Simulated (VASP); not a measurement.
Fe2O3:

```
Fe O
1.0
     2.51900    1.45435    4.59067
    -2.51900    1.45435    4.59067
     0.00000   -2.90869    4.59067
Fe O
4 6
Direct
  0.35530 0.35530 0.35530
  0.14470 0.14470 0.14470
  0.64470 0.64470 0.64470
  0.85530 0.85530 0.85530
  0.55590 0.25000 0.94410
  0.25000 0.94410 0.55590
  0.94410 0.55590 0.25000
  0.44410 0.75000 0.05590
  0.75000 0.05590 0.44410
  0.05590 0.44410 0.75000
```

* Program: VASP 6.6.1
* Task: relaxation of cell and atoms
* Functional: RPBE
* Potentials or basis: VASP PAW PBE potentials, release 64 (Fe, O)
* Cutoff: 600 eV
* k mesh: 7 × 7 × 7
* Occupations: fermi-dirac, width 0.05 eV
* Spin: collinear spin, ferromagnetic start
* Starting moments: [3.0, 3.0, 3.0, 3.0, 0.0, 0.0, 0.0, 0.0, 0.0, 0.0] μB

At the start: pressure 3.2 GPa; volume 10.09 Å³/atom.

How do energy, volume and symmetry change on relaxing?

Over 17 steps the energy falls by 37.4 meV/atom and the volume is 9.31 Å³/atom (-7.7 %); space group R-3c (No. 167, to 0.1 Å) before and after; moment 7.67 μB per cell.

The path:
| step | energy change (eV) | largest force (eV/Å) | pressure (GPa) | volume (Å³) |
| --- | --- | --- | --- | --- |
| 1 | 0.0000 | 0.8078 | 3.19 | 100.91 |
| 2 | -0.1187 | 0.4049 | -0.86 | 103.87 |
| 3 | -0.1282 | 0.2778 | -2.27 | 104.97 |
| 4 | -0.1799 | 0.1857 | -1.51 | 103.48 |
| 5 | -0.2282 | 0.1831 | -0.92 | 100.54 |
| 6 | -0.2306 | 0.2630 | -1.08 | 99.84 |
| 7 | -0.2979 | 0.1446 | -2.63 | 97.60 |
| 8 | -0.2534 | 0.5807 | 3.70 | 90.96 |
| 9 | -0.3462 | 0.1393 | -1.82 | 95.36 |
| 10 | -0.3525 | 0.2423 | -1.56 | 94.36 |
| 11 | -0.3425 | 0.1366 | 3.46 | 91.15 |
| 12 | -0.3634 | 0.2070 | 0.13 | 92.93 |
| 13 | -0.3726 | 0.0729 | -0.02 | 93.06 |
| 14 | -0.3727 | 0.0848 | -0.02 | 93.08 |
| 15 | -0.3739 | 0.0147 | 0.01 | 93.08 |
| 16 | -0.3739 | 0.0085 | 0.02 | 93.08 |
| 17 | -0.3742 | 0.0034 | -0.03 | 93.10 |

Final structure:
```cif
data_structure
_symmetry_space_group_name_H-M 'P 1'
_symmetry_Int_Tables_number 1
_cell_length_a 5.4105
_cell_length_b 5.4105
_cell_length_c 5.4105
_cell_angle_alpha 52.807
_cell_angle_beta 52.807
_cell_angle_gamma 52.807
_cell_volume 93.10
loop_
_atom_site_label
_atom_site_type_symbol
_atom_site_fract_x
_atom_site_fract_y
_atom_site_fract_z
_atom_site_occupancy
Fe1 Fe 0.34391 0.34391 0.34391 1
Fe2 Fe 0.15609 0.15609 0.15609 1
Fe3 Fe 0.65609 0.65609 0.65609 1
Fe4 Fe 0.84391 0.84391 0.84391 1
O1 O 0.56753 0.25000 0.93247 1
O2 O 0.25000 0.93247 0.56753 1
O3 O 0.93247 0.56753 0.25000 1
O4 O 0.43247 0.75000 0.06753 1
O5 O 0.75000 0.06753 0.43247 1
O6 O 0.06753 0.43247 0.75000 1
```

Caveat: the PAW data sets were made with another functional, which shifts forces and pressure a little; the run started ferromagnetic, and an antiferromagnetic order may lie lower in energy.

Run time: the RPBE cell relaxation behind this (10 atoms in its input) took 27 min of wall time on 4 MPI ranks of Intel Xeon 6975P-C (Granite Rapids). Command: `mpirun -np 4 vasp_std > vasp.out`. The host was shared, so the time is rough.
